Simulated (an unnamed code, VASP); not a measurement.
Two plane-wave programs on Ir

The input INCAR:

```
SYSTEM = Ir
PREC = Accurate ; ENCUT = 560
EDIFF = 1E-6 ; ISMEAR = -1
SIGMA = 0.05 ; LREAL = .False.
LASPH = .True. ; NELM = 200
ALGO = Normal ; ISIF = 2
LWAVE = .False. ; LCHARG = .True.
ISPIN = 2 ; MAGMOM = 1
LORBIT = 11 ; LMAXMIX = 4
GGA = B5 ; ALDAX = 1.0
AGGAX = 1.0 ; AGGAC = 1.0
ALDAC = 0.0 ; LELF = .True.
LVHAR = .True. ; NBANDS = 18
GGA_COMPAT = .False.
```

The input KPOINTS:

```
regular mesh
0
Gamma
  22 22 22
  0 0 0
```

Contents of POSCAR:

```
Ir
1.0
    0.0000000000      1.9144425907      1.9144425907
    1.9144425907      0.0000000000      1.9144425907
    1.9144425907      1.9144425907      0.0000000000
Ir
1
Direct
    0.0000000000      0.0000000000      0.0000000000
```

Input for the unnamed code:

```yaml
crystal:
  lattice:
    - [0.0, 1.9144425907, 1.9144425907]
    - [1.9144425907, 0.0, 1.9144425907]
    - [1.9144425907, 1.9144425907, 0.0]
  atoms:
    - { symbol: Ir, position: [0.0, 0.0, 0.0], spin: 1.0 }
hamiltonian:
  xc: blyp
  pseudopotentials:
    kind: paw
    paw:
      Ir: "pseudopotentials/Ir.paw"
basis:
  ecutwfc: 420
  fft_grid_basis: typed
kpoints:
  mp_grid: { grid: [22, 22, 22], shift: [0, 0, 0] }
magnetization:
  spin_polarized: true
scf:
  occupations: { method: fermi_dirac, width: 0.05 }
output:
  stress: true
```

Alike in both runs: task single point; functional BLYP; k mesh 22 × 22 × 22; occupations fermi-dirac, width 0.05 eV; collinear spin.

|  | VASP | unnamed code |
| --- | --- | --- |
| version | VASP 6.6.1 | unnamed code |
| potentials or method | VASP PAW PBE potentials, release 64 (Ir_sv_GW) | plane waves (420 eV) with PAW, scalar-relativistic |
| plane-wave cutoff (eV) | 560 | 420 |
| valence electrons in the cell | 17 | 17 |

|  | VASP | unnamed code | unnamed code less VASP |
| --- | --- | --- | --- |
| net moment per atom (μB) | 0.00 | 0.00 | 0.000 |

VASP's potentials were made for PBE, not for BLYP. With one functional, cell and mesh, what is left measures potentials, basis and numerics. The unnamed code's warnings: seeded moment not kept.

Spin-orbit coupling is off throughout.
